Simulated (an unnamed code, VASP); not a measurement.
## ZnMo2Se4: VASP beside the unnamed code

```
Mo Se Zn
1.0
     3.29113    0.00000    0.00000
    -1.64557    2.85020    0.00000
     0.00000    0.00000   17.75543
Mo Se Zn
2 4 1
Direct
  0.66667 0.33333 0.23926
  0.00000 0.00000 0.77328
  0.00000 0.00000 0.33329
  0.66667 0.33333 0.67890
  0.66667 0.33333 0.86695
  0.00000 0.00000 0.14539
  0.00000 0.00000 0.51994
```

Alike in both runs: task single point; functional PBE; k mesh 9 × 9 × 2; occupations fermi-dirac, width 0.05 eV; no spin polarisation.

```csv
,VASP,unnamed code
version,VASP 6.6.1,unnamed code
potentials or method,"VASP PAW PBE potentials, release 64 (Mo_sv, Se, Zn)",unnamed-code PAW
plane-wave cutoff (eV),520,420
valence electrons in the cell,64,104
```

|  | VASP | unnamed code | unnamed code less VASP |
| --- | --- | --- | --- |
| gap on the k mesh at the Fermi level (eV) | 0.20 | 0.20 | +0.001 |
| least direct gap on the mesh (eV) | 0.22 | 0.22 | +0.003 |
| pressure (GPa) | 1.5 | 1.4 | -0.19 |
| traceless stress, the component that is largest in VASP (GPa) | 0.26 | 0.21 | -0.045 |
| rms of the force components (eV/Å) | 0.102 | 0.087 | -0.0151 |

Atom by atom the forces differ by 0.015 eV/Å (rms over components). VASP's potentials hold 64 valence electrons a cell and the unnamed code's 104, so a difference there can come from the potentials and not from the codes.

Noted on the unnamed code's run: odd divisions of the mesh miss points on the zone boundary, where band edges often lie, so the gap on the mesh can be too wide.

Run times:

- unnamed code: 7.5 s of wall time on 4 threads of an Arm Neoverse V1, started by `dft run input.yaml --threads 4 --pin off --max-ram 10240MiB --backend cpu --events-out ev --progress --plain --runs-dir out`.

Each run was timed once on a shared host, so it is rough. A run may also have computed things that aren't shown. The unnamed code was a development build.
